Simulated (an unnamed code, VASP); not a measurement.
**One calculation of WS2, two programs**

```
S W
1.0
     6.18405    0.00000    0.00000
    -3.09202    5.35554    0.00000
     0.00000    0.00000   22.74000
S W
8 4
Direct
  0.33333 0.16667 0.32894
  0.33342 0.66591 0.32896
  0.83265 0.16509 0.32894
  0.83424 0.66598 0.32894
  0.33329 0.16765 0.46823
  0.33342 0.66591 0.46867
  0.83167 0.16407 0.46824
  0.83527 0.66602 0.46823
  0.16593 0.33283 0.39866
  0.16781 0.83339 0.39866
  0.66674 0.33257 0.39862
  0.66650 0.83153 0.39866
```

Alike in both runs: task single point; functional PBEsol; dispersion D4; k mesh 6 × 6 × 1; occupations gaussian, width 0.04 eV; no spin polarisation.

|  | VASP | unnamed code |
| --- | --- | --- |
| version | VASP 6.6.1 | unnamed code |
| potentials or method | VASP PAW PBE potentials, release 64 (S, W_sv) | scalar-relativistic, plane waves, PAW |
| plane-wave cutoff (eV) | 400 | 420 |
| valence electrons in the cell | 104 | 104 |

```tsv
	VASP	unnamed code	unnamed code less VASP
gap on the k mesh at the Fermi level (eV)	1.92	1.92	0.000
least direct gap on the mesh (eV)	1.92	1.92	0.000
rms of the force components (eV/Å)	0.033	0.032	-0.0015
```

VASP's potentials were made for PBE, not for PBEsol, and the unnamed code warns of the same on its side. The unnamed code's warnings: near symmetry operation missed by atoms, xc potential rough in thin density.

Spin-orbit coupling is off throughout.

Time and hardware:

- unnamed code: 12 s of wall time on 4 threads of an AMD EPYC 9R45 (Zen 5), started by `dft run input.yaml --threads 4 --pin off --max-ram 10240MiB --backend cpu --events-out ev --progress --plain --runs-dir out`.

Each time is that of a single run on a host shared with other jobs, which can slow it. A run may also have computed things that aren't shown. The unnamed code was a development build.
